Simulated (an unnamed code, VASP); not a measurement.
## Two plane-wave programs on Be

```
CELL_PARAMETERS angstrom
-1.55042 1.55042 3.83678
1.55042 -1.55042 3.83678
1.55042 1.55042 -3.83678
ATOMIC_POSITIONS crystal
Be 0.37990 0.37990 0.00000
Be 0.75000 0.25000 0.50000
Be 0.62010 0.62010 0.00000
```

Alike in both runs: task relaxation of cell and atoms; functional PBE; k mesh 8 × 8 × 8; occupations gaussian, width 0.1 eV; no spin polarisation.

|  | VASP | unnamed code |
| --- | --- | --- |
| version | VASP 6.6.1 | unnamed code |
| potentials or method | VASP PAW PBE potentials, release 64 (Be), cutoff 600 eV | scalar-relativistic, plane waves, PAW |
| valence electrons in the cell | 6 | 6 |

|  | VASP | unnamed code | unnamed code less VASP |
| --- | --- | --- | --- |
| gap on the k mesh at the Fermi level, each at its own relaxed structure (eV) | none | none | - |
| relaxed volume (Å³/atom) | 9.65 | 9.63 | -0.028 |
| relaxed length of the cell vector where the two differ most in proportion (Å) | 6.021 | 6.019 | -0.0028 |

A gap of «none» marks a metal or a gap that the smearing closes.

Noted on VASP's run: the volume moved by over 15 %.

Run times:

- unnamed code: 33 s of wall time on 1 thread of an Arm Neoverse V2, started by `dft run input.yaml --threads 1 --pin off --max-ram 2560MiB --backend cpu --events-out ev --progress --plain --runs-dir out`.

Each run was timed once on a host shared with other jobs, which can slow it. The unnamed code's time covers its whole relaxation, of 17 steps. The unnamed code was a development build.
